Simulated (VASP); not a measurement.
Wanted: the native input for a VASP 6.6.1 run.

```yaml
Task: single point
Functional: PBE0
Potentials_or_basis: VASP PAW PBE potentials, release 64 (Pt, Se)
Cutoff: 400 eV
k_mesh: 6 × 6 × 1
Occupations: gaussian, width 0.1 eV
Spin: no spin polarisation
Dipole_correction: yes
Grid_for_exact_exchange_PRECFOCK: Normal
Further_INCAR_settings: ALGO = Normal; EDIFF = 1e-06; NBANDS = 18
Share_of_exact_exchange: 0.25
```

System: PtSe2, a slab with vacuum.

```
Pt Se
1.0
     3.56583    0.00000    0.00000
    -1.78291    3.08810    0.00000
     0.00000    0.00000   32.00000
Pt Se
1 2
Direct
  0.00000 0.00000 0.50000
  0.33333 0.66667 0.54711
  0.33333 0.66667 0.45289
```

The input as run:

POSCAR

```
PtSe2
1.0
    3.5658272157      0.0000000000      0.0000000000
   -1.7829136079      3.0880969543      0.0000000000
    0.0000000000      0.0000000000     32.0000000000
Pt Se
1 2
Direct
    0.0000000000      0.0000000000      0.5000000000
    0.3333333333      0.6666666667      0.5471112701
    0.3333333333      0.6666666667      0.4528887299
```

INCAR.step1

```
SYSTEM = PtSe2
ALGO = Normal
DIPOL = 0.5 0.5 0.500
EDIFF = 1E-5
ENCUT = 400
GGA = PE
GGA_COMPAT = .False.
IDIPOL = 3
ISIF = 2
ISMEAR = 0
LASPH = .True.
LCHARG = .False.
LDIPOL = .True.
LREAL = .False.
LWAVE = .True.
NBANDS = 18
NELM = 120
NELMDL = -8
PREC = Accurate
SIGMA = 0.1
```

INCAR.step2

```
SYSTEM = PtSe2
AEXX = 0.25
ALGO = Normal
DIPOL = 0.5 0.5 0.500
EDIFF = 1E-6
ENCUT = 400
GGA = PE
GGA_COMPAT = .False.
IDIPOL = 3
ISIF = 2
ISMEAR = 0
ISTART = 1
LASPH = .True.
LCHARG = .False.
LDIPOL = .True.
LHFCALC = .True.
LREAL = .False.
LWAVE = .False.
NBANDS = 18
NELM = 120
PREC = Accurate
PRECFOCK = Normal
SIGMA = 0.1
```

KPOINTS

```
k-points
0
Gamma
  6 6 1
  0 0 0
```

Potentials or basis: VASP PAW PBE potentials, release 64 (Pt, Se).

Run with:

```sh
$ cat potpaw_PBE.64/Pt/POTCAR potpaw_PBE.64/Se/POTCAR > POTCAR
$ cp INCAR.step1 INCAR
$ mpirun -np 1 vasp_std > vasp.out
$ cp INCAR.step2 INCAR
$ mpirun -np 1 vasp_std > vasp.out
```

Results of the run:

```yaml
Largest_force: 0.338 eV/Å
Band_gap_on_the_k_mesh: zero (bands 11 and 12 overlap by 1.39 eV)
```

Caveat: the PAW data sets were made with another functional, which shifts forces and pressure a little; spin-orbit coupling is left out, which moves the levels of the heavy elements.

It took 28 min on 1 thread of Intel Xeon 8259CL, with other jobs on the host, peak memory 0.38 GiB.
